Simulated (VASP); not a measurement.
A run of VASP 6.6.1:

The input INCAR:

```
PREC = Accurate ; ENCUT = 520
EDIFF = 1E-6 ; ISMEAR = 0
SIGMA = 0.01 ; LREAL = F
LASPH = T ; NELM = 150
ALGO = Normal ; ISIF = 2
LWAVE = F ; LCHARG = F
MAGMOM = 0 0 0 0 0 0 0 0 0 ; LORBIT = 11
LSORBIT = T ; GGA_COMPAT = F
LORBMOM = T ; LMAXMIX = 4
LDIPOL = T ; IDIPOL = 3
DIPOL = 0.5 0.5 0.303 ; GGA = PE
NBANDS = 35
```

Contents of KPOINTS:

```
Automatic mesh
0
Gamma
  9 9 1
```

POSCAR

```
HfO2
1.0
    3.0960358552      0.0000000000      0.0000000000
   -1.5480179276      2.6812457016      0.0000000000
    0.0000000000      0.0000000000     29.6840926408
Hf O
1 2
Direct
    0.3333333333      0.6666666667      0.3031926934
    0.6666666667      0.3333333333      0.3420346023
    0.6666666667      0.3333333333      0.2643507846
```

Potentials or basis: VASP PAW PBE potentials, release 64 (Hf_pv, O).

Run with:

```sh
$ cat potpaw_PBE.64/Hf_pv/POTCAR potpaw_PBE.64/O/POTCAR > POTCAR
$ mpirun -np 1 vasp_ncl > vasp.out
```

Hardware: 1 thread of Intel Xeon 8259CL, with other jobs on the host.

Question: How long does it take, and how much memory?

Answer: Run time: 13 min on 1 thread of Intel Xeon 8259CL, on a shared host, peak memory 1 GiB. Counts: scf iterations 24, k points 19.
